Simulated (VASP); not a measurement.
Here is a VASP 6.6.1 calculation.

Contents of INCAR:

```
ALGO = Normal
EDIFF = 1E-7
ENCUT = 520
GGA = RE
ISIF = 2
ISMEAR = -1
LASPH = T
LCHARG = F
LREAL = F
LWAVE = F
NBANDS = 36
NELM = 100
PREC = Accurate
SIGMA = 0.05
```

The input KPOINTS:

```
k-points
0
Gamma
  12 12 3
```

The input POSCAR:

```
C
1.0
    2.5715654994      0.0000000000      0.0000000000
   -1.2857827497      2.2270410500      0.0000000000
    0.0000000000      0.0000000000     12.5980301500
C
12
Direct
    0.6666666667      0.3333333333      0.3541700000
    0.3333333333      0.6666666667      0.8541700000
    0.6666666667      0.3333333333      0.1458300000
    0.3333333333      0.6666666667      0.6458300000
    0.6666666667      0.3333333333      0.4791700000
    0.3333333333      0.6666666667      0.9791700000
    0.6666666667      0.3333333333      0.0208300000
    0.3333333333      0.6666666667      0.5208300000
    0.0000000000      0.0000000000      0.8125000000
    0.0000000000      0.0000000000      0.3125000000
    0.0000000000      0.0000000000      0.6875000000
    0.0000000000      0.0000000000      0.1875000000
```

Potentials or basis: VASP PAW PBE potentials, release 64 (C).

Run with:

```sh
$ cat potpaw_PBE.64/C/POTCAR > POTCAR
$ mpirun -np 1 vasp_std > vasp.out
```

Task: Predict the band gap on the k mesh.

Result: 4.22 eV (least direct gap 5.17 eV).

Task: What does it give for the largest force?

Result: 0.300 eV/Å.

Stress tensor (GPa, compression positive):
```
-18.65   0.00   0.00
  0.00 -18.65   0.00
  0.00   0.00 -11.68
```

Caveat: the stress differs along the axes, from -19 to -12 GPa; the PAW data sets were made with another functional, which shifts forces and pressure a little. A k mesh can miss the band edges.

Run time: the revPBE single point behind this (12 atoms in its input) needed 75 s (wall time) on one MPI rank of AMD EPYC 7R13 (Zen 3). The host was shared with other jobs, which can slow a run.
